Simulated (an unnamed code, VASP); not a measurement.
## One calculation of PbSe, two programs

INCAR

```
PREC     = Accurate       # precision mode
ENCUT    = 600            # plane-wave cutoff, eV
EDIFF    = 1E-6           # SCF threshold, eV
ISMEAR   = 0              # smearing method
SIGMA    = 0.1            # smearing width, eV
LREAL    = F              # projectors in reciprocal space
LASPH    = T              # aspherical terms in the spheres
NELM     = 100            # most SCF steps
ALGO     = Normal         # electronic algorithm
ISIF     = 3              # what is computed and relaxed
LWAVE    = F              # write WAVECAR
LCHARG   = F              # write CHGCAR
GGA      = PE             # functional
IBRION   = 2              # ionic algorithm
NSW      = 90             # ionic steps
EDIFFG   = -0.04          # ionic threshold
```

Contents of KPOINTS:

```
Automatic mesh
0
Gamma
  4 4 4
```

Contents of POSCAR:

```
PbSe
1.0
    4.1805736826      0.0000000000      0.0000000000
    0.2548532587      4.2059181244      0.0000000000
    0.8274232770      1.6311692017      3.8012302324
Pb Se
1 1
Direct
    0.3108415604      0.2992525964      0.2664043375
    0.9391584396      0.9507474036      0.9835956625
```

Input for the unnamed code:

```yaml
crystal:
  lattice:
    - [4.1805736826, 0.0, 0.0]
    - [0.2548532587, 4.2059181244, 0.0]
    - [0.827423277, 1.6311692017, 3.8012302324]
  atoms:
    - { symbol: Pb, position: [0.3108415604, 0.2992525964, 0.2664043375] }
    - { symbol: Se, position: [0.9391584396, 0.9507474036, 0.9835956625] }
basis:
  ecutwfc: 420
kpoints:
  mp_grid: { grid: [4, 4, 4] }
hamiltonian:
  xc: pbe
scf:
  occupations: { method: gaussian, width: 0.1 }
  lower_state_search: "off"
output:
  forces: true
  stress: true
  eigenvalues: true
relax:
  adjacent_minimum: "off"
  f_tol: 0.04
  max_steps: 70
  cell: { stress_tol: 0.4 }
```

Change from the starting cell: the structure that the rattled cell fell into.

Alike in both runs: task relaxation of cell and atoms; functional PBE; k mesh 4 × 4 × 4; occupations gaussian, width 0.1 eV; no spin polarisation.

```csv
,VASP,unnamed code
version,VASP 6.6.1,unnamed code
potentials or method,"VASP PAW PBE potentials, release 64 (Pb_d, Se)","scalar-relativistic, plane waves, PAW"
plane-wave cutoff (eV),600,420
valence electrons in the cell,20,30
```

```tsv
	VASP	unnamed code	unnamed code less VASP
gap on the k mesh at the Fermi level, each at its own relaxed structure (eV)	0.90	0.80	-0.094
relaxed volume (Å³/atom)	30.43	30.30	-0.133
relaxed length of the cell vector where the two differ most in proportion (Å)	4.454	4.412	-0.0413
```

VASP's potentials hold 20 valence electrons a cell and the unnamed code's 30, so a difference there can come from the potentials and not from the codes.

Spin-orbit coupling is off throughout.

Cost of the runs:

- unnamed code: 55 s of wall time on 1 thread of an Arm Neoverse V2, started by `dft run input.yaml --threads 1 --pin off --max-ram 2048MiB --backend cpu --events-out ev --progress --plain --runs-dir out`.

Each time is that of a single run on a shared host, so it is rough. The unnamed code's time covers its whole relaxation, of 12 steps. The unnamed code was a development build. These times show the scale of the cost.
